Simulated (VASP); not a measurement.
SiO2, 6 atoms in the cell. The typed cell holds 6 atoms: a = 4.233 Å, b = 4.233 Å, c = 2.693 Å, α = 90.00°, β = 90.00°, γ = 90.00°.  This cell differs from its parent crystal: atoms moved at random.

| Property | Result |
| --- | --- |
| Program | VASP 6.6.1 |
| Task | relaxation of the atoms |
| Functional | PBE |
| Potentials or basis | VASP PAW PBE potentials, release 64 (Si, O) |
| Cutoff | 640 eV |
| k mesh | 5 × 5 × 8 |
| Occupations | gaussian, width 0.03 eV |
| Spin | no spin polarisation |
| Tolerance level | standard |
| Purpose | geometry |
| Further INCAR settings | ALGO = Normal; EDIFF = 1e-07; IBRION = 2; EDIFFG = -0.002; NSW = 120 |

Potentials or basis: VASP PAW PBE potentials, release 64 (Si, O).

Run with:

```bash
$ cat potpaw_PBE.64/Si/POTCAR potpaw_PBE.64/O/POTCAR > POTCAR
$ mpirun -np 4 vasp_std > vasp.out
```

Hardware: 4 MPI ranks on Intel(R) Xeon(R) 6975P-C (Granite Rapids) (shared host).

Question: Estimate the wall time of this run.

Answer: Run time: 2.1 min on 4 MPI ranks on Intel(R) Xeon(R) 6975P-C (Granite Rapids), with other jobs on the host, peak memory 0.24 GiB a rank. Counts: scf iterations 136, k points 101, ion steps 20.
